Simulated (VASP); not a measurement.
# Mg3Sb2: relaxation of cell and atoms with PBE

Mg3Sb2:

```
Sb Mg
1.0
     4.50432    0.00000    0.00000
    -2.25216    3.90086    0.00000
     0.00000    0.00000    7.12120
Sb Mg
2 3
Direct
  0.66667 0.33333 0.76500
  0.33333 0.66667 0.23500
  0.00000 0.00000 0.00000
  0.66667 0.33333 0.37000
  0.33333 0.66667 0.63000
```

```
Program                : VASP 6.6.1
Task                   : relaxation of cell and atoms
Functional             : PBE
Potentials or basis    : VASP PAW PBE potentials, release 64 (Sb, Mg)
Cutoff                 : 650 eV
k mesh                 : 7 × 7 × 4
Occupations            : gaussian, width 0.03 eV
Spin                   : no spin polarisation
Tolerance level        : screening
Purpose                : cell
Passes                 : 3
Further INCAR settings : ALGO = Normal; EDIFF = 1e-07
```

```
Relaxed volume                        : 26.61 Å³/atom
Relaxed cell                          : a = 4.598 Å, b = 4.598 Å, c = 7.269 Å, α = 90.00°, β = 90.00°, γ = 120.00°
Space group after relaxing (to 0.1 Å) : P-3m1 (No. 164)
Energy gained by relaxing             : 26.4 meV/atom
Ionic steps                           : 13
Pressure after relaxing               : 0.0 GPa
Band gap on the k mesh                : 0.19 eV (least direct gap 1.00 eV)
```

Step by step:
```csv
step,energy change (eV),largest force (eV/Å),pressure (GPa),volume (Å³)
1,0.0000,0.6875,3.68,125.12
2,-0.1201,0.1614,-0.65,135.81
3,-0.1221,0.2146,-0.22,134.49
4,-0.1268,0.1559,-0.13,134.00
5,-0.1312,0.0222,0.10,132.90
6,-0.1320,0.0074,-0.04,133.21
7,-0.1320,0.0075,-0.06,133.26
8,-0.1321,0.0006,0.02,133.00
9,-0.1321,0.0022,0.00,133.06
10,-0.1321,0.0023,0.00,133.06
11,-0.1321,0.0014,0.00,133.07
12,-0.1322,0.0014,0.00,133.07
13,-0.1322,0.0014,0.00,133.07
```

Final structure:
```cif
data_structure
_symmetry_space_group_name_H-M 'P 1'
_symmetry_Int_Tables_number 1
_cell_length_a 4.5976
_cell_length_b 4.5976
_cell_length_c 7.2692
_cell_angle_alpha 90.000
_cell_angle_beta 90.000
_cell_angle_gamma 120.000
_cell_volume 133.07
loop_
_atom_site_label
_atom_site_type_symbol
_atom_site_fract_x
_atom_site_fract_y
_atom_site_fract_z
_atom_site_occupancy
Sb1 Sb 0.66667 0.33333 0.77466 1
Sb2 Sb 0.33333 0.66667 0.22534 1
Mg1 Mg 0.00000 0.00000 0.00000 1
Mg2 Mg 0.66667 0.33333 0.36788 1
Mg3 Mg 0.33333 0.66667 0.63212 1
```

Levels at points of the mesh, in eV from the valence-band top:
| k point | band 6 | band 7 | band 8 | band 9 | band 10 | band 11 |
| --- | --- | --- | --- | --- | --- | --- |
| (0.00, 0.00, 0.00) | -0.40 | -0.40 | 0.00 | 1.00 | 1.17 | 3.02 |
| (0.00, 0.00, 0.50) | -0.78 | -0.73 | -0.73 | 1.73 | 1.78 | 2.67 |

Wall time 7.8 min on 1 thread of Intel(R) Xeon(R) Platinum 8375C CPU @ 2.90GHz (Ice Lake) (shared host), peak memory 0.35 GiB.

Caveat: spin-orbit coupling is left out, which moves the levels of the heavy elements; an odd mesh through Γ misses points on the zone boundary, where band edges can lie. Zero-point motion and thermal expansion aren't in these numbers.
